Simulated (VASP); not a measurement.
Crystal: HgTe.

```
Hg Te
1.0
     4.65544    0.00000    0.00000
    -2.32772    4.03173    0.00000
     0.00000    0.00000   10.42319
Hg Te
3 3
Direct
  0.31614 0.31614 0.00000
  0.00000 0.68386 0.66667
  0.68386 0.00000 0.33333
  0.48557 0.48557 0.50000
  0.00000 0.51443 0.16667
  0.51443 0.00000 0.83333
```

```yaml
Program: VASP 6.6.1
Task: relaxation of cell and atoms
Functional: PBE
Potentials_or_basis: VASP PAW PBE potentials, release 64 (Hg, Te)
Cutoff: 600 eV
k_mesh: 6 × 6 × 4
Occupations: gaussian, width 0.02 eV
Spin: no spin polarisation
```

At the start: pressure 1.2 GPa; volume 32.61 Å³/atom.

How do energy, volume and symmetry change on relaxing?

Over 11 steps the energy falls by 4.0 meV/atom and the volume is 33.67 Å³/atom (+3.3 %); space group P3_121 (No. 152, to 0.05 Å).

The path:
```csv
step,energy change (eV),largest force (eV/Å),pressure (GPa),volume (Å³)
1,0.0000,0.1787,1.20,195.64
2,-0.0192,0.0825,-0.35,202.65
3,-0.0212,0.0231,0.01,200.94
4,-0.0212,0.0269,-0.01,201.04
5,-0.0220,0.0256,-0.01,201.19
6,-0.0236,0.0215,-0.01,201.65
7,-0.0231,0.0132,-0.01,202.52
8,-0.0240,0.0179,-0.01,202.01
9,-0.0240,0.0064,0.04,201.88
10,-0.0240,0.0064,0.04,201.87
11,-0.0241,0.0047,0.03,202.03
```

Final structure:
```cif
data_structure
_symmetry_space_group_name_H-M 'P 1'
_symmetry_Int_Tables_number 1
_cell_length_a 4.7361
_cell_length_b 4.7361
_cell_length_c 10.4003
_cell_angle_alpha 90.000
_cell_angle_beta 90.000
_cell_angle_gamma 120.000
_cell_volume 202.03
loop_
_atom_site_label
_atom_site_type_symbol
_atom_site_fract_x
_atom_site_fract_y
_atom_site_fract_z
_atom_site_occupancy
Hg1 Hg 0.31786 0.31786 0.00000 1
Hg2 Hg 0.00000 0.68214 0.66667 1
Hg3 Hg 0.68214 0.00000 0.33333 1
Te1 Te 0.48617 0.48617 0.50000 1
Te2 Te 0.00000 0.51383 0.16667 1
Te3 Te 0.51383 0.00000 0.83333 1
```

The PBE cell relaxation behind this (6 atoms in its input) took 21 min on one MPI rank of Intel Xeon Platinum 8259CL (Skylake/Cascade Lake). Command: `mpirun -np 1 vasp_std > vasp.out`. The host was shared, so the time is rough.
